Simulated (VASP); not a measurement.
Write the native input for VASP 6.6.1 that does the following.

* Task: single point
* Functional: r2SCAN
* Potentials or basis: VASP PAW PBE potentials, release 64 (Mg, S)
* Cutoff: 660 eV
* k mesh: 2 × 2 × 2
* Occupations: gaussian, width 0.01 eV
* Spin: no spin polarisation
* Dipole correction: no
* Further INCAR settings: ALGO = Normal; EDIFF = 1e-06; NBANDS = 11

The system is MgS.

```xyz
2
Lattice="0.0000 2.5800 2.5800 2.5800 0.0000 2.5800 2.5800 2.5800 0.0000" Properties=species:S:1:pos:R:3 pbc="T T T"
Mg    0.0000    0.0000    0.0000
S     2.5413    2.6058    2.6445
```

One way to write it, as run:

POSCAR

```
MgS
1.0
    0.0000000000      2.5800000000      2.5800000000
    2.5800000000      0.0000000000      2.5800000000
    2.5800000000      2.5800000000      0.0000000000
Mg S
1 1
Direct
    0.0000000000      0.0000000000      0.0000000000
    0.5250000000      0.5000000000      0.4850000000
```

INCAR.step1

```
PREC = Accurate ; ENCUT = 660
ISMEAR = 0 ; SIGMA = 0.01
LREAL = False ; LASPH = True
NELM = 120 ; NBANDS = 11
GGA = PE ; ALGO = Normal
EDIFF = 1E-5 ; LWAVE = True
LCHARG = False ; GGA_COMPAT = False
```

INCAR.step2

```
PREC = Accurate ; ENCUT = 660
EDIFF = 1E-6 ; ISMEAR = 0
SIGMA = 0.01 ; LREAL = False
LASPH = True ; NELM = 120
ALGO = Normal ; ISIF = 2
LWAVE = False ; LCHARG = False
METAGGA = R2SCAN ; LMIXTAU = True
NBANDS = 11 ; ISTART = 1
GGA_COMPAT = False
```

KPOINTS

```
Automatic mesh
0
Gamma
  2 2 2
```

Potentials or basis: VASP PAW PBE potentials, release 64 (Mg, S).

Run with:

```bash
$ cat potpaw_PBE.64/Mg/POTCAR potpaw_PBE.64/S/POTCAR > POTCAR
$ cp INCAR.step1 INCAR
$ mpirun -np 1 vasp_std > vasp.out
$ cp INCAR.step2 INCAR
$ mpirun -np 1 vasp_std > vasp.out
```

It gave:

- Pressure: 9.3 GPa
- Largest force: 0.202 eV/Å
- Band gap on the k mesh: 3.19 eV, indirect (least direct gap 4.69 eV)

Caveat: the k points lie up to 1.05 Å⁻¹ apart; the PAW data sets were made with another functional, which shifts forces and pressure a little.

It took 57 s on 1 thread of AMD EPYC 7R13 (shared host), peak memory 0.16 GiB.
